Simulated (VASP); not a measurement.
Input of a VASP 6.6.1 run:

File INCAR:

```
SYSTEM = Au
  ALGO = Normal
  EDIFF = 1E-6
  EDIFFG = -0.08
  ENCUT = 520
  GGA = PE
  IBRION = 2
  ISIF = 2
  ISMEAR = -1
  LASPH = .TRUE.
  LCHARG = .FALSE.
  LREAL = Auto
  LUSENCCL = .FALSE.
  LWAVE = .FALSE.
  NELM = 100
  NSW = 45
  PREC = Accurate
  SIGMA = 0.15
```

KPOINTS

```
k-points
0
G
  2 2 1
  0 0 0
```

POSCAR

```
Au
1.0
    8.1600000000      0.0000000000      0.0000000000
    0.0000000000      5.7699910000      0.0000000000
    0.0000000000      0.0000000000     15.3274940000
Au
16
Selective dynamics
Direct
    0.2500000000      0.2500000000      0.0652422000  F F F
    0.7500000000      0.2500000000      0.0652422000  F F F
    0.2500000000      0.7500000000      0.0652422000  F F F
    0.7500000000      0.7500000000      0.0652422000  F F F
    0.0000000000      0.0000000000      0.1593540000  T T T
    0.5000000000      0.0000000000      0.1593540000  T T T
    0.0000000000      0.5000000000      0.1593540000  T T T
    0.5000000000      0.5000000000      0.1593540000  T T T
    0.2500000000      0.2500000000      0.2534658000  T T T
    0.7500000000      0.2500000000      0.2534658000  T T T
    0.2500000000      0.7500000000      0.2534658000  T T T
    0.7500000000      0.7500000000      0.2534658000  T T T
    0.0000000000      0.0000000000      0.3475776000  T T T
    0.5000000000      0.0000000000      0.3475776000  T T T
    0.0000000000      0.5000000000      0.3475776000  T T T
    0.5000000000      0.5000000000      0.3475776000  T T T
```

Potentials or basis: VASP PAW PBE potentials, release 64 (Au).

Launch:

```sh
$ cat potpaw_PBE.64/Au/POTCAR > POTCAR
$ mpirun -np 1 vasp_std > vasp.out
```

What does it give for the band gap on the k mesh?

Zero (filled and empty bands touch).

Estimate the energy gained by relaxing.

26.6 meV/atom.

Step by step:
| step | energy change (eV) | largest force on free atoms (eV/Å) | pressure (GPa) |
| --- | --- | --- | --- |
| 1 | 0.0000 | 0.8458 | -0.22 |
| 2 | -0.2298 | 0.5639 | -0.53 |
| 3 | -0.4249 | 0.0606 | -0.83 |

Caveat: the k points lie up to 0.54 Å⁻¹ apart; there is no dipole correction, which matters where the two faces differ; spin-orbit coupling is left out, which moves the levels of the heavy elements.

The PBE relaxation behind this (16 atoms in its input) took 4.1 min (wall time) on one NVIDIA H100 GPU, with one MPI rank of AMD EPYC 7R13 (Zen 3). The host and GPU were shared with other jobs, which can slow a run.
